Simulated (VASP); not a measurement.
# BiAs (Pm-3m) in VASP: notebook, part 2 of 2

VASP 6.6.1. Earlier steps stand in the parts before.

**3. Single point, LDA (23.08 Å³/atom)**

This run uses another cell than the first one, of 23.08 Å³/atom.

Contents of INCAR:

```
PREC = Accurate
ENCUT = 500
EDIFF = 1E-6
ISMEAR = -1
SIGMA = 0.15
LREAL = F
LASPH = T
NELM = 120
ALGO = Normal
ISIF = 2
LWAVE = F
LCHARG = F
GGA = CA
NBANDS = 17
GGA_COMPAT = F
```

Contents of KPOINTS:

```
regular mesh
0
Gamma
  12 12 12
```

Contents of POSCAR:

```
BiAs
1.0
    3.5873000000      0.0000000000      0.0000000000
    0.0000000000      3.5873000000      0.0000000000
    0.0000000000      0.0000000000      3.5873000000
Bi As
1 1
Direct
    0.0000000000      0.0000000000      0.0000000000
    0.5000000000      0.5000000000      0.5000000000
```

Potentials or basis: VASP PAW LDA potentials, release 64 (Bi_d, As).

On the command line:

```
cat potpaw_LDA.64/Bi_d/POTCAR potpaw_LDA.64/As/POTCAR > POTCAR
mpirun -np 1 vasp_std > vasp.out
```

OUTCAR:

```text
PREC = Accurate
   ENCUT = 500
   EDIFF = 1E-6
   ISMEAR = -1
   LREAL = F
   LASPH = T
   NELM = 120
   ISIF = 2
   GGA = CA

 ion  position               nearest neighbor table
   1  0.000  0.000  0.000-   2 3.11   2 3.11   2 3.11   2 3.11   2 3.11   2 3.11   2 3.11   2 3.11

   2  0.500  0.500  0.500-   1 3.11   1 3.11   1 3.11   1 3.11   1 3.11   1 3.11   1 3.11   1 3.11

  LATTYP: Found a simple cubic cell.
 ALAT       =     3.5873000000

  Lattice vectors:

 A1 = (   3.5873000000,   0.0000000000,   0.0000000000)
 A2 = (   0.0000000000,   3.5873000000,   0.0000000000)
 A3 = (   0.0000000000,   0.0000000000,   3.5873000000)

Analysis of symmetry for initial positions (statically):
=====================================================================
 Subroutine PRICEL returns:
 Original cell was already a primitive cell.

 Routine SETGRP: Setting up the symmetry group for a
 simple cubic supercell.

 Subroutine GETGRP returns: Found 48 space group operations
 (whereof 48 operations were pure point group operations)
 out of a pool of 48 trial point group operations.

The static configuration has the point symmetry O_h .

Analysis of symmetry for dynamics (positions and initial velocities):
=====================================================================
 Subroutine PRICEL returns:
 Original cell was already a primitive cell.

 Routine SETGRP: Setting up the symmetry group for a
 simple cubic supercell.

 Subroutine GETGRP returns: Found 48 space group operations
 (whereof 48 operations were pure point group operations)
 out of a pool of 48 trial point group operations.

The dynamic configuration has the point symmetry O_h .

 Subroutine INISYM returns: Found 48 space group operations
 (whereof 48 operations are pure point group operations),
 and found     1 'primitive' translations

[... 111 lines left out ...]
   IALGO  =     38    algorithm
   IMIX   =      4    mixing-type and parameters
     AMIX     =   0.40;   BMIX     =  1.00
     AMIX_MAG =   1.60;   BMIX_MAG =  1.00
  volume/ion in A,a.u.               =      23.08       155.76
  Fermi-wavevector in a.u.,A,eV,Ry     =   1.238750  2.340899 20.878174  1.534502
  Thomas-Fermi vector in A             =   2.373263
   LORBIT       =      0    0 simple, 1 ext, 2 COOP (PROOUT), +10 PAW based schemes
   GGA     = CA    functional components
   LHFCALC =     F    Hartree Fock is set to
   AEXX    =    0.0000 exact exchange contribution
   IVDW    =     0    specifies the selected vdW correction
   LEPSILON=     F    determine dielectric tensor
   LRPA    =     F    only Hartree local field effects (RPA)
 non-spin polarized calculation
  energy-cutoff  :      500.00
  volume of cell :       46.16
 maximum number of plane-waves:      1208
 NGX is ok and might be reduce to    28

 number of electron      19.9999997 magnetization

 Free energy of the ion-electron system (eV)
  ---------------------------------------------------
  ext. energy  EPLUGINS =         0.00000000
  ---------------------------------------------------
  free energy    TOTEN  =        -9.56211063 eV

  energy without entropy =       -9.47714916  energy(sigma->0) =       -9.51962989

 E-fermi :   8.1249     XC(G=0): -11.0708

 val. band max:        8.1078717973   @ k =   0.5000   0.2500   0.0833
 cond. band min:       8.1484680513   @ k =   0.2500   0.0833   0.0833
 fundamental gap:      0.0405962541
 Fermi energy:         8.1248759164

 k-point     1 :       0.0000    0.0000    0.0000
  band No.  band energies     occupation
      1     -15.0019      2.00000
      2     -15.0019      2.00000
      3     -14.8735      2.00000
      4     -14.8735      2.00000
      5     -14.8735      2.00000
      6      -6.5126      2.00000
[... 457 lines left out ...]
      4     -14.8966      2.00000
      5     -14.8511      2.00000
      6      -3.4491      2.00000
[... 9 lines left out ...]
     16      17.1681      0.00000
     17      18.2108      0.00000

 [... further k-points ...]

------------------------ aborting loop because EDIFF is reached ----------------------------------------

  FORCE on cell =-STRESS in cart. coord.  units (eV):
  Direction    XX          YY          ZZ          XY          YZ          ZX
  --------------------------------------------------------------------------------------
  -------------------------------------------------------------------------------------
  Total        0.4377862      0.4377862      0.4377862      0.0000000      0.0000000     -0.0000000
  in kB       15.1939120     15.1939120     15.1939120      0.0000000      0.0000000     -0.0000000
  external PRESSURE =      15.1939120 kB  Pullay stress =       0.0000000 kB

 VOLUME and BASIS-vectors are now :
 -----------------------------------------------------------------------------
  energy-cutoff  :      500.00
  volume of cell :       46.16
      direct lattice vectors                 reciprocal lattice vectors
     3.587300000  0.000000000  0.000000000     0.278761185  0.000000000  0.000000000
     0.000000000  3.587300000  0.000000000     0.000000000  0.278761185  0.000000000
     0.000000000  0.000000000  3.587300000     0.000000000  0.000000000  0.278761185

 POSITION                                       TOTAL-FORCE (eV/Angst)
 -----------------------------------------------------------------------------------
      0.00000      0.00000      0.00000         0.000000      0.000000      0.000000
      1.79365      1.79365      1.79365         0.000000      0.000000      0.000000
 -----------------------------------------------------------------------------------
    total drift:                               -0.000000      0.000000     -0.000000

  FREE ENERGIE OF THE ION-ELECTRON SYSTEM (eV)
  ---------------------------------------------------
  free  energy   TOTEN  =        -9.5621106258 eV

  energy  without entropy=       -9.4771491635  energy(sigma->0) =       -9.51962989
```

OSZICAR:

```text
N       E                     dE             d eps       ncg     rms          rms(c)
DAV:   1     0.148260736392E+03    0.14826E+03   -0.99382E+03  2873   0.126E+03
DAV:   2     0.240058083746E-01   -0.14824E+03   -0.14469E+03  3054   0.335E+02
DAV:   3    -0.948104350499E+01   -0.95050E+01   -0.94126E+01  3639   0.856E+01
DAV:   4    -0.968591294168E+01   -0.20487E+00   -0.20467E+00  3492   0.132E+01
DAV:   5    -0.969312417477E+01   -0.72112E-02   -0.72106E-02  4081   0.231E+00    0.215E+00
DAV:   6    -0.956641550261E+01    0.12671E+00   -0.39653E-01  4188   0.400E+00    0.119E+00
DAV:   7    -0.956418378783E+01    0.22317E-02   -0.29827E-02  3304   0.870E-01    0.564E-01
DAV:   8    -0.956221606998E+01    0.19677E-02   -0.25962E-03  3311   0.355E-01    0.667E-02
DAV:   9    -0.956210784913E+01    0.10822E-03   -0.48062E-04  3879   0.129E-01    0.347E-02
DAV:  10    -0.956211173029E+01   -0.38812E-05   -0.38300E-05  3346   0.335E-02    0.945E-03
DAV:  11    -0.956211058312E+01    0.11472E-05   -0.60628E-06  3671   0.207E-02    0.143E-03
DAV:  12    -0.956211062579E+01   -0.42667E-07   -0.54690E-07  1789   0.458E-03
   1 F= -.95621106E+01 E0= -.95196299E+01  d E =-.849615E-01
```

It took 35 s on 1 thread of Intel Xeon 8481C, shared host; peak memory 0.18 GiB.

What came out:

| Quantity | Value |
| --- | --- |
| Free energy | -9.5621 eV |
| Pressure | 1.5 GPa |
| Band gap on the k mesh | zero (bands 10 and 11 overlap by 3.69 eV) |

Levels at points of the mesh, in eV from the Fermi level:
```tsv
k point	band 8	band 9	band 10	band 11	band 12	band 13
(0.00, 0.00, 0.00)	-2.08	-2.08	-2.08	3.83	3.83	6.16
(0.50, 0.00, 0.00)	-0.50	-0.28	0.38	0.38	1.64	1.64
(0.50, 0.50, 0.00)	-6.00	-6.00	0.90	3.25	4.06	4.06
(0.50, 0.50, 0.50)	-2.81	-2.81	-2.81	-2.79	-2.79	-2.79
```

Caveat: spin-orbit coupling is left out, which moves the levels of the heavy elements.

**4. Single point, LDA (24.26 Å³/atom)**

This run uses another cell than the first one, of 24.26 Å³/atom.

Contents of INCAR:

```
SYSTEM = BiAs
PREC = Accurate ; ENCUT = 500
EDIFF = 1E-6 ; ISMEAR = -1
SIGMA = 0.15 ; LREAL = .FALSE.
LASPH = .TRUE. ; NELM = 120
ALGO = Normal ; ISIF = 2
LWAVE = .FALSE. ; LCHARG = .FALSE.
NBANDS = 17 ; GGA_COMPAT = .FALSE.
```

Contents of KPOINTS:

```
Automatic mesh
0
G
  12 12 12
  0 0 0
```

Contents of POSCAR:

```
BiAs
1.0
    3.6474000000      0.0000000000      0.0000000000
    0.0000000000      3.6474000000      0.0000000000
    0.0000000000      0.0000000000      3.6474000000
Bi As
1 1
Direct
    0.0000000000      0.0000000000      0.0000000000
    0.5000000000      0.5000000000      0.5000000000
```

On the command line:

```
cat potpaw_LDA.64/Bi_d/POTCAR potpaw_LDA.64/As/POTCAR > POTCAR
mpirun -np 1 vasp_std > vasp.out
```

It took 29 s on 1 thread of Intel Xeon 8481C, shared host; peak memory 0.19 GiB.

It converged, with:

| Quantity | Value |
| --- | --- |
| Free energy | -9.5557 eV |
| Pressure | -2.3 GPa |
| Band gap on the k mesh | zero (bands 10 and 11 overlap by 3.47 eV) |

Levels at points of the mesh, in eV from the Fermi level:
```csv
k point,band 7,band 8,band 9,band 10,band 11,band 12,band 13,band 14
"(0.00, 0.00, 0.00)",-7.48,-1.96,-1.96,-1.96,3.90,3.90,5.75,5.75
"(0.50, 0.00, 0.00)",-11.33,-0.62,-0.41,0.36,0.36,1.57,1.57,5.62
"(0.50, 0.50, 0.00)",-10.07,-5.67,-5.67,0.87,3.03,3.88,3.88,6.62
"(0.50, 0.50, 0.50)",-9.46,-2.64,-2.64,-2.64,-2.61,-2.61,-2.61,15.30
```

Caveat: spin-orbit coupling is left out, which moves the levels of the heavy elements.

**5. Overview**

```tsv
cell	k mesh	smearing	gap on the mesh (eV)	pressure (GPa)
a = 3.637 Å, 2 atoms	6 × 6 × 6	gaussian 0.05 eV	none	-1.3
a = 3.587 Å, 2 atoms	12 × 12 × 12	fermi-dirac 0.15 eV	none	1.5
a = 3.647 Å, 2 atoms	12 × 12 × 12	fermi-dirac 0.15 eV	none	-2.3
```

Alike in all rows: task single point; level LDA; potentials or basis VASP PAW LDA potentials, release 64 (Bi_d, As); no spin polarisation; cutoff (eV) 500.

Caveats: spin-orbit coupling is left out, which moves the levels of the heavy elements.

Total energies depend on the potentials used, so only differences within one code and one set of settings carry meaning.

The gap in the log of VASP goes by the Fermi energy; the results here count the filled bands.